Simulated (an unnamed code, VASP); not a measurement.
C: VASP beside the unnamed code

POSCAR

```
C
1.0
    1.7834000000     -1.7834000000      0.0000000000
    1.7834000000      0.0000000000     -1.7834000000
    7.7109502692      7.7109502692      7.7109502692
C
12
Direct
    0.6666666667      0.6666666667      0.2505857755
    0.0000000000      0.0000000000      0.0963981214
    0.3333333333      0.3333333333      0.4047734297
    0.6666666667      0.6666666667      0.7131487380
    1.0000000000      1.0000000000      0.5589610839
    0.3333333333      0.3333333333      0.8673363922
    0.6666666667      0.6666666667      0.3662265162
    1.0000000000      1.0000000000      0.2120388620
    0.3333333333      0.3333333333      0.5204141703
    0.6666666667      0.6666666667      0.8287894786
    0.0000000000      0.0000000000      0.6746018245
    0.3333333333      0.3333333333      0.0578512078
```

File INCAR.step1:

```
PREC = Accurate
ENCUT = 520
ISMEAR = 0
SIGMA = 0.05
LREAL = False
LASPH = True
NELM = 60
NBANDS = 36
GGA = PE
ALGO = Normal
EDIFF = 1E-4
LWAVE = True
LCHARG = False
```

File INCAR.step2:

```
PREC = Accurate
ENCUT = 520
EDIFF = 1E-7
ISMEAR = 0
SIGMA = 0.05
LREAL = False
LASPH = True
NELM = 60
ALGO = Normal
ISIF = 2
LWAVE = False
LCHARG = False
METAGGA = R2SCAN
LMIXTAU = True
NBANDS = 36
ISTART = 1
```

KPOINTS

```
Automatic mesh
0
Gamma
  10 10 2
```

Input for the unnamed code:

```yaml
crystal:
  lattice:
    - [1.7834, -1.7834, 0.0]
    - [1.7834, 0.0, -1.7834]
    - [7.7109502692, 7.7109502692, 7.7109502692]
  atoms:
    - { symbol: C, position: [0.6666666667, 0.6666666667, 0.2505857755] }
    - { symbol: C, position: [0.0, 0.0, 0.0963981214] }
    - { symbol: C, position: [0.3333333333, 0.3333333333, 0.4047734297] }
    - { symbol: C, position: [0.6666666667, 0.6666666667, 0.713148738] }
    - { symbol: C, position: [1.0, 1.0, 0.5589610839] }
    - { symbol: C, position: [0.3333333333, 0.3333333333, 0.8673363922] }
    - { symbol: C, position: [0.6666666667, 0.6666666667, 0.3662265162] }
    - { symbol: C, position: [1.0, 1.0, 0.212038862] }
    - { symbol: C, position: [0.3333333333, 0.3333333333, 0.5204141703] }
    - { symbol: C, position: [0.6666666667, 0.6666666667, 0.8287894786] }
    - { symbol: C, position: [0.0, 0.0, 0.6746018245] }
    - { symbol: C, position: [0.3333333333, 0.3333333333, 0.0578512078] }
basis:
  ecutwfc: 500
kpoints:
  mp_grid: { grid: [10, 10, 2] }
hamiltonian:
  xc: r2scan
scf:
  occupations: { method: gaussian, width: 0.05 }
output:
  forces: true
  stress: true
  eigenvalues: true
```

Alike in both runs: task single point; functional r2SCAN; k mesh 10 × 10 × 2; occupations gaussian, width 0.05 eV; no spin polarisation.

```csv
,VASP,unnamed code
version,VASP 6.6.1,unnamed code
potentials or method,"VASP PAW PBE potentials, release 64 (C)","scalar-relativistic, plane waves, PAW"
plane-wave cutoff (eV),520,500
valence electrons in the cell,48,48
```

|  | VASP | unnamed code | unnamed code less VASP |
| --- | --- | --- | --- |
| gap on the k mesh at the Fermi level (eV) | 1.39 | 1.41 | +0.018 |
| least direct gap on the mesh (eV) | 2.08 | 2.10 | +0.019 |
| pressure (GPa) | -8.8 | -9.8 | -0.99 |
| traceless stress, the component that is largest in VASP (GPa) | -5.75 | -5.73 | +0.020 |
| rms of the force components (eV/Å) | 0.825 | 0.827 | +0.0018 |

VASP's potentials were made for PBE, not for r2SCAN. Atom by atom the forces differ by 0.012 eV/Å (rms over components). With one functional, cell and mesh, what is left measures potentials, basis and numerics.

Time and hardware:

- unnamed code: 5.4 s of wall time on 2 threads of an Intel Xeon Platinum 8375C (Ice Lake), started by `dft run input.yaml --threads 2 --pin off --max-ram 5120MiB --backend cpu --events-out ev --progress --plain --runs-dir out`.

Each time is that of a single run on a shared host, so it is rough. A time includes anything else that the run computed. The unnamed code was a development build. These times show the scale of the cost.
